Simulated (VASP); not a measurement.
# H (P-1) in VASP: single point with PBE

Aim: the single point of H with PBE.

Everything below comes from runs of VASP 6.6.1. Logs are shortened: lines on timing, memory, paths and dates and some standing lists are left out, and cuts for length are marked.

### 1 The cell of the first run

The typed cell holds 1 atom: a = 2.678 Å, b = 2.587 Å, c = 0.936 Å, α = 89.20°, β = 86.92°, γ = 87.21°.

### 2 Single point, PBE (the cell strained at random)

Input file INCAR:

```
SYSTEM = H
PREC = Accurate
ENCUT = 500
EDIFF = 1E-6
ISMEAR = 0
SIGMA = 0.05
LREAL = .FALSE.
LASPH = .TRUE.
NELM = 120
ALGO = Normal
ISIF = 2
LWAVE = .FALSE.
LCHARG = .FALSE.
GGA = PE
NBANDS = 6
GGA_COMPAT = .FALSE.
```

Input file KPOINTS:

```
regular mesh
0
G
  14 14 34
  0 0 0
```

Input file POSCAR:

```
H
1.0
    2.6763206010      0.0637768044      0.0696060097
    0.0637768044      2.5865243441      0.0170371771
    0.0257575490      0.0063045695      0.9353608309
H
1
Direct
    0.0000000000      0.0000000000      0.5000000000
```

Potentials or basis: VASP PAW PBE potentials, release 64 (H).

Command:

```sh
$ cat potpaw_PBE.64/H/POTCAR > POTCAR
$ mpirun -np 1 vasp_std > vasp.out
```

OUTCAR:

```text
SYSTEM = H
   PREC = Accurate
   ENCUT = 500
   EDIFF = 1E-6
   ISMEAR = 0
   LREAL = .FALSE.
   LASPH = .TRUE.
   NELM = 120
   ISIF = 2
   GGA = PE

 ion  position               nearest neighbor table
   1  0.000  0.000  0.500-

  LATTYP: Found a triclinic cell.
 ALAT       =     3.3484016912
 B/A-ratio  =     0.2794577051
 C/A-ratio  =     0.7727169079
 COS(alpha) =     0.0139959738
 COS(beta)  =     0.0467019632
 COS(gamma) =     0.6018246811

  Lattice vectors:

 A1 = (  -2.7278356990,  -0.0763859434,  -1.9403276715)
 A2 = (  -0.0257575490,  -0.0063045695,  -0.9353608309)
 A3 = (  -0.0637768044,  -2.5865243441,  -0.0170371771)

Analysis of symmetry for initial positions (statically):
=====================================================================
 Subroutine PRICEL returns:
 Original cell was already a primitive cell.

 Routine SETGRP: Setting up the symmetry group for a
 triclinic supercell.

 Subroutine GETGRP returns: Found  2 space group operations
 (whereof  2 operations were pure point group operations)
 out of a pool of  2 trial point group operations.

The static configuration has the point symmetry S_2 .

Analysis of symmetry for dynamics (positions and initial velocities):
=====================================================================
 Subroutine PRICEL returns:
 Original cell was already a primitive cell.

 Routine SETGRP: Setting up the symmetry group for a
 triclinic supercell.

 Subroutine GETGRP returns: Found  2 space group operations
 (whereof  2 operations were pure point group operations)
 out of a pool of  2 trial point group operations.

The dynamic configuration has the point symmetry S_2 .

 Subroutine INISYM returns: Found  2 space group operations
 (whereof  2 operations are pure point group operations),
 and found     1 'primitive' translations

----------------------------------------------------------------------------------------

                                     Primitive cell

  volume of cell :       6.4662

  direct lattice vectors                    reciprocal lattice vectors
     2.676320601  0.063776804  0.069606010     0.374131887 -0.009157640 -0.010240952
     0.063776804  2.586524344  0.017037177    -0.009157640  0.386860528 -0.002355359
     0.025757549  0.006304570  0.935360831    -0.027674675 -0.006365014  1.069911127

  length of vectors
     2.677985145  2.587366601  0.935736653     0.374384039  0.386976069  1.070287915

  position of ions in fractional coordinates (direct lattice)
     0.000000000  0.000000000  0.500000000

  ion indices of the primitive-cell ions
   primitive index   ion index
                 1           1

----------------------------------------------------------------------------------------

 KPOINTS: regular mesh

Automatic generation of k-mesh.
 Grid dimensions read from file:
 generate k-points for:   14   14   34

 Generating k-lattice:

  Cartesian coordinates                     Fractional coordinates (reciprocal lattice)
     0.026723706 -0.000654117 -0.000731497     0.071428571 -0.000000000  0.000000000
    -0.000654117  0.027632895 -0.000168240     0.000000000  0.071428571  0.000000000
    -0.000813961 -0.000187206  0.031467974     0.000000000  0.000000000  0.029411765

  Length of vectors
     0.026741717  0.027641148  0.031479056

  Shift w.r.t. Gamma in fractional coordinates (k-lattice)
     0.000000000  0.000000000  0.000000000

 Subroutine IBZKPT returns following result:
 ===========================================

 Found   3336 irreducible k-points:

 Following reciprocal coordinates:
            Coordinates               Weight
  0.000000  0.000000  0.000000      1.000000
  0.071429 -0.000000  0.000000      2.000000
  0.142857 -0.000000 -0.000000      2.000000
  0.214286 -0.000000 -0.000000      2.000000
  0.285714 -0.000000  0.000000      2.000000
  0.357143 -0.000000  0.000000      2.000000
[... 16 lines left out ...]
 -0.000000  0.142857  0.000000      2.000000
  0.071429  0.142857  0.000000      2.000000
 [... further k-points ...]
   k-points           NKPTS =   3336   k-points in BZ     NKDIM =   3336   number of bands    NBANDS=      6
   number of dos      NEDOS =    301   number of ions     NIONS =      1
   total plane-waves  NPLWV =   3200
   dimension x,y,z NGX =    20 NGY =   20 NGZ =    8
   dimension x,y,z NGXF=    40 NGYF=   40 NGZF=   16
   ions per type =               1
   NGX,Y,Z   is equivalent  to a cutoff of  12.42, 12.85, 14.21 a.u.
   NGXF,Y,Z  is equivalent  to a cutoff of  24.83, 25.70, 28.43 a.u.
 SYSTEM =  H
   PREC   = accura    normal or accurate (medium, high low for compatibility)
   ISTART =      0    job   : 0-new  1-cont  2-samecut
   ICHARG =      2    charge: 1-file 2-atom 10-const
   ISPIN  =      1    spin polarized calculation?
   LNONCOLLINEAR =      F non collinear calculations
   LSORBIT =      F    spin-orbit coupling
   LASPH  =      T    aspherical Exc in radial PAW
   ENCUT  =  500.0 eV  36.75 Ry    6.06 a.u.   4.88  4.72  1.71*2*pi/ulx,y,z
   NELM   =    120;   NELMIN=  2; NELMDL= -5     # of ELM steps
   EDIFF  = 0.1E-05   stopping-criterion for ELM
   LREAL  =      F    real-space projection
   EDIFFG = 0.1E-04   stopping-criterion for IOM
   NSW    =      0    number of steps for IOM
   IBRION =     -1    ionic relax: 0-MD 1-quasi-New 2-CG
   NFREE  =      0    steps in history (QN), initial steepest desc. (CG)
   ISIF   =      2    stress and relaxation
   ISYM   =      2    0-nonsym 1-usesym 2-fastsym
   POTIM  = 0.5000    time-step for ionic-motion
   TEBEG  =    0.0;   TEEND  =   0.0 temperature during run
   PSTRESS=    0.0 pullay stress
   NELECT =       1.0000    total number of electrons
   NUPDOWN=      -1.0000    fix difference up-down
   EMIN   =  10.00;   EMAX   =-10.00  energy-range for DOS
   EFERMI =   0.00;   METHOD = LEGACY
   ISMEAR =     0;   SIGMA  =   0.05  broadening in eV -4-tet -1-fermi 0-gaus
   EFERMI_NEDOS =   21; number of points for ismear=-14 and -15
   IALGO  =     38    algorithm
   IMIX   =      4    mixing-type and parameters
     AMIX     =   0.40;   BMIX     =  1.00
     AMIX_MAG =   1.60;   BMIX_MAG =  1.00
  volume/ion in A,a.u.               =       6.47        43.64
  Fermi-wavevector in a.u.,A,eV,Ry     =   0.878734  1.660567 10.506065  0.772174
  Thomas-Fermi vector in A             =   1.998861
   LORBIT       =      0    0 simple, 1 ext, 2 COOP (PROOUT), +10 PAW based schemes
   GGA     = PE    functional components
   LHFCALC =     F    Hartree Fock is set to
   AEXX    =    0.0000 exact exchange contribution
   IVDW    =     0    specifies the selected vdW correction
   LEPSILON=     F    determine dielectric tensor
   LRPA    =     F    only Hartree local field effects (RPA)
 non-spin polarized calculation
 Gauss-broadening in eV      SIGMA  =   0.05
  energy-cutoff  :      500.00
  volume of cell :        6.47
 maximum number of plane-waves:       174
   NGX =  9   NGY =  9   NGZ =  3

 number of electron       0.9999999 magnetization

 Free energy of the ion-electron system (eV)
  ---------------------------------------------------
  ext. energy  EPLUGINS =         0.00000000
  ---------------------------------------------------
  free energy    TOTEN  =        -2.99000798 eV

  energy without entropy =       -2.98996099  energy(sigma->0) =       -2.98998449

 E-fermi :  -0.9368     XC(G=0):  -6.9009

 val. band max:       -0.9381348828   @ k =  -0.4286   0.5000   0.2353
 cond. band min:      -0.9351019480   @ k =   0.0714  -0.0000   0.2647
 fundamental gap:      0.0030329348
 Fermi energy:        -0.9368100087

 k-point     1 :       0.0000    0.0000    0.0000
  band No.  band energies     occupation
      1     -12.8673      2.00000
      2       8.4431      0.00000
      3      13.8173      0.00000
      4      15.1079      0.00000
      5      17.6546      0.00000
      6      34.4625      0.00000

 k-point     2 :       0.0714   -0.0000    0.0000
  band No.  band energies     occupation
      1     -12.8127      2.00000
      2       7.8434      0.00000
      3      13.7606      0.00000
      4      15.1809      0.00000
      5      18.6681      0.00000
      6      32.1998      0.00000

 k-point     3 :       0.1429   -0.0000   -0.0000
  band No.  band energies     occupation
      1     -12.6554      2.00000
      2       6.4560      0.00000
      3      13.8160      0.00000
      4      15.4480      0.00000
      5      21.0187      0.00000
      6      29.8339      0.00000

 k-point     4 :       0.2143   -0.0000   -0.0000
  band No.  band energies     occupation
      1     -12.4148      2.00000
      2       4.8715      0.00000
      3      14.0711      0.00000
      4      15.8956      0.00000
      5      24.0264      0.00000
      6      27.7432      0.00000

 k-point     5 :       0.2857   -0.0000    0.0000
  band No.  band energies     occupation
      1     -12.1263      2.00000
      2       3.4123      0.00000
      3      14.4672      0.00000
      4      16.4702      0.00000
      5      25.9925      0.00000
      6      27.4153      0.00000

 k-point     6 :       0.3571   -0.0000    0.0000
  band No.  band energies     occupation
      1     -11.8429      2.00000
      2       2.2476      0.00000
      3      14.9242      0.00000
      4      17.0793      0.00000
      5      24.6911      0.00000
      6      26.5747      0.00000

 k-point     7 :       0.4286   -0.0000   -0.0000
  band No.  band energies     occupation
      1     -11.6308      2.00000
      2       1.4932      0.00000
      3      15.3196      0.00000
      4      17.5660      0.00000
      5      24.0218      0.00000
      6      25.0897      0.00000

 k-point     8 :       0.5000   -0.0000   -0.0000
  band No.  band energies     occupation
      1     -11.5517      2.00000
      2       1.2311      0.00000
      3      15.4835      0.00000
      4      17.7523      0.00000
      5      24.1069      0.00000
      6      24.2295      0.00000
[... 91 lines left out ...]
 k-point    19 :      -0.2857    0.0714    0.0000
  band No.  band energies     occupation
      1     -12.0572      2.00000
      2       3.4302      0.00000
      3      12.3613      0.00000
      4      18.7871      0.00000
      5      25.3076      0.00000
      6      27.8091      0.00000

 k-point    20 :      -0.2143    0.0714    0.0000
  band No.  band energies     occupation
      1     -12.3448      2.00000
      2       4.8319      0.00000
      3      12.0899      0.00000
      4      18.0198      0.00000
      5      24.4831      0.00000
      6      27.4952      0.00000

 k-point    21 :      -0.1429    0.0714    0.0000
  band No.  band energies     occupation
      1     -12.5863      2.00000
      2       6.3056      0.00000
      3      12.1494      0.00000
      4      17.0735      0.00000
      5      21.7442      0.00000
      6      29.9245      0.00000

 k-point    22 :      -0.0714    0.0714   -0.0000
  band No.  band energies     occupation
      1     -12.7465      2.00000
      2       7.5001      0.00000
      3      12.7786      0.00000
      4      15.7207      0.00000
      5      19.9533      0.00000
      6      32.5536      0.00000

 k-point    23 :      -0.0000    0.1429    0.0000
  band No.  band energies     occupation
      1     -12.6245      2.00000
      2       6.8301      0.00000
      3      13.6006      0.00000
      4      14.2435      0.00000
      5      22.2010      0.00000
      6      29.4246      0.00000

 k-point    24 :       0.0714    0.1429    0.0000
  band No.  band energies     occupation
      1     -12.5794      2.00000
      2       6.7716      0.00000
      3      11.9934      0.00000
      4      16.2012      0.00000
      5      22.2676      0.00000
      6      26.7801      0.00000

 [... further k-points ...]

------------------------ aborting loop because EDIFF is reached ----------------------------------------

  FORCE on cell =-STRESS in cart. coord.  units (eV):
  Direction    XX          YY          ZZ          XY          YZ          ZX
  --------------------------------------------------------------------------------------
  -------------------------------------------------------------------------------------
  Total        0.0712316      0.1040069      0.7150642      0.0046373      0.0039675      0.0177148
  in kB       17.6494731     25.7703989    177.1755860      1.1490047      0.9830565      4.3892889
  external PRESSURE =      73.5318193 kB  Pullay stress =       0.0000000 kB

 VOLUME and BASIS-vectors are now :
 -----------------------------------------------------------------------------
  energy-cutoff  :      500.00
  volume of cell :        6.47
      direct lattice vectors                 reciprocal lattice vectors
     2.676320601  0.063776804  0.069606010     0.374131887 -0.009157640 -0.010240952
     0.063776804  2.586524344  0.017037177    -0.009157640  0.386860528 -0.002355359
     0.025757549  0.006304570  0.935360831    -0.027674675 -0.006365014  1.069911127

 POSITION                                       TOTAL-FORCE (eV/Angst)
 -----------------------------------------------------------------------------------
      0.01288      0.00315      0.46768        -0.000000     -0.000000      0.000000
 -----------------------------------------------------------------------------------
    total drift:                               -0.000000      0.000000      0.000000

  FREE ENERGIE OF THE ION-ELECTRON SYSTEM (eV)
  ---------------------------------------------------
  free  energy   TOTEN  =        -2.9900079810 eV

  energy  without entropy=       -2.9899609949  energy(sigma->0) =       -2.98998449
```

Run time: 82 s. Hardware: 1 thread of Intel Xeon Platinum 8259CL at 2.50GHz (Skylake/Cascade Lake), shared host; peak memory 0.19 GiB.

Results:

* Free energy: -2.9900 eV
* Pressure: 7.4 GPa
* Band gap on the k mesh: zero (an odd number of electrons rules out a gap without spin polarisation)

Stress tensor (GPa, compression positive):
```
 1.76  0.11  0.44
 0.11  2.58  0.10
 0.44  0.10 17.72
```

Levels at points of the mesh, in eV from the Fermi level:
```
           k point  band 1  band 2  band 3  band 4
(0.00, 0.00, 0.00)  -11.93    9.38   14.75   16.04
(0.50, 0.00, 0.00)  -10.61    2.17   16.42   18.69
(0.00, 0.50, 0.00)  -10.40    2.36   15.87   17.84
(0.50, 0.50, 0.00)   -9.38    5.70    6.56    9.74
(0.00, 0.00, 0.50)   26.97   34.52   49.93   53.68
(0.50, 0.00, 0.50)   27.66   36.38   45.38   45.50
(0.00, 0.50, 0.50)   27.89   36.92   45.29   45.60
(0.50, 0.50, 0.50)   28.43   38.42   48.18   48.53
```

Caveat: the cell differs from its parent crystal (the cell strained at random); the stress differs along the axes, from 2 to 18 GPa; an odd number of electrons without spin polarisation forces a metal; a magnetic or distorted state may lie lower.
